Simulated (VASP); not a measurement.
**SiC: relaxation of the atoms with PBEsol**

Crystal: SiC.

```xyz
2
Lattice="0.0174 2.1741 2.1567 2.1741 0.0174 2.1567 2.1915 2.1915 0.0000" Properties=species:S:1:pos:R:3 pbc="T T T"
Si    0.0000    0.0000    0.0000
C     1.0958    1.0958    1.0783
```

This cell differs from its parent crystal: strained cell.

```json
{"Program": "VASP 6.6.1", "Task": "relaxation of the atoms", "Functional": "PBEsol", "Potentials or basis": "VASP PAW PBE potentials, release 64 (Si, C)", "Cutoff": "520 eV", "k mesh": "10 × 10 × 10", "Occupations": "gaussian, width 0.02 eV", "Spin": "no spin polarisation", "Dipole correction": "no", "Further INCAR settings": "ALGO = Normal; EDIFF = 1e-07; IBRION = 2; EDIFFG = -0.002; NSW = 60"}
```

- Energy gained by relaxing: 0.3 meV/atom
- Ionic steps: 3
- Pressure after relaxing: 3.6 GPa
- Band gap on the k mesh: 1.09 eV (least direct gap 4.31 eV)

Stress tensor (GPa, compression positive):
```
 2.93 -3.98  0.00
-3.98  2.93  0.00
 0.00  0.00  4.87
```

Step by step:
```csv
step,energy change (eV),largest force (eV/Å),pressure (GPa)
1,0.0000,0.1505,3.62
2,-0.0001,0.1365,3.55
3,-0.0006,0.0000,3.58
```

Final structure:
```
Si C
1.0
     0.01743    2.17410    2.15667
     2.17410    0.01743    2.15667
     2.19153    2.19153    0.00000
Si C
1 1
Direct
  0.00088 0.00088 0.99912
  0.24912 0.24912 0.25088
```

Levels at points of the mesh, in eV from the valence-band top:
```csv
k point,band 1,band 2,band 3,band 4,band 5,band 6,band 7,band 8
"(0.00, 0.00, 0.00)",-15.61,-0.17,-0.03,0.00,6.23,7.12,7.33,7.46
"(0.50, 0.00, 0.00)",-11.89,-8.72,-1.26,-1.10,5.31,6.94,7.19,9.90
"(0.50, 0.50, 0.00)",-10.43,-7.88,-3.51,-3.22,1.09,4.11,14.02,14.06
"(0.00, 0.00, 0.50)",-12.00,-8.78,-1.09,-1.05,5.56,7.21,7.21,9.97
"(0.50, 0.00, 0.50)",-10.49,-7.98,-3.28,-3.27,1.18,4.23,13.89,14.20
```

It took 72 s on 1 thread of Oxide Virtual Turin-like Processor, with other jobs on the host, peak memory 0.12 GiB.

Caveat: the cell differs from its parent crystal (strained cell); the PAW data sets were made with another functional, which shifts forces and pressure a little. A k mesh can miss the band edges.
